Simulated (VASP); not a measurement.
**Sb: relaxation of cell and atoms with PBE**

The system is Sb.

```
Sb
1.0
    -1.67226    1.67226    1.67226
     1.67226   -1.67226    1.67226
     1.67226    1.67226   -1.67226
Sb
1
Direct
  0.00000 0.00000 0.00000
```

This isn't the form of Sb at room conditions, which is rhombohedral.

| Quantity | Value |
| --- | --- |
| Program | VASP 6.6.1 |
| Task | relaxation of cell and atoms |
| Functional | PBE |
| Potentials or basis | VASP PAW PBE potentials, release 64 (Sb) |
| Cutoff | 500 eV |
| k mesh | 17 × 17 × 17 |
| Occupations | fermi-dirac, width 0.05 eV |
| Spin | no spin polarisation |
| Dipole correction | no |
| Further INCAR settings | ALGO = Normal; EDIFF = 1e-07; IBRION = 2; EDIFFG = -0.005; NSW = 100; ISIF = 3 |

```yaml
Relaxed_volume: 27.19 Å³/atom
Relaxed_cell: a = 3.281 Å, b = 3.281 Å, c = 3.281 Å, α = 109.47°, β = 109.47°, γ = 109.47°
Space_group_after_relaxing_to_0.1_Å: Im-3m (No. 229)
Energy_gained_by_relaxing: 991.6 meV/atom
Ionic_steps: 5
Pressure_after_relaxing: 0.0 GPa
Band_gap_on_the_k_mesh: zero (an odd number of electrons rules out a gap without spin polarisation)
```

Step by step:
```csv
step,energy change (eV),largest force (eV/Å),pressure (GPa),volume (Å³)
1,0.0000,0.0000,53.73,18.71
2,-0.3658,0.0000,-9.60,41.35
3,-0.9899,0.0000,-1.06,27.70
4,-0.9913,0.0000,-0.47,27.41
5,-0.9916,0.0000,0.01,27.19
```

Final structure:
```xyz
1
Lattice="-1.8943 1.8943 1.8943 1.8943 -1.8943 1.8943 1.8943 1.8943 -1.8943" Properties=species:S:1:pos:R:3 pbc="T T T"
Sb    0.0000    0.0000    0.0000
```

Levels at points of the mesh, in eV from the Fermi level:
```
           k point  band 1  band 2  band 3  band 4  band 5  band 6
(0.00, 0.00, 0.00)  -12.79    5.39    5.39    5.39   10.49   10.49
```

It took 56 s on 1 thread of Intel Xeon 8481C, with other jobs on the host, peak memory 0.16 GiB.

Caveat: the volume moved by over 15 % at a fixed basis, so the end points are rough; spin-orbit coupling is left out, which moves the levels of the heavy elements; an odd number of electrons without spin polarisation forces a metal; a magnetic or distorted state may lie lower.
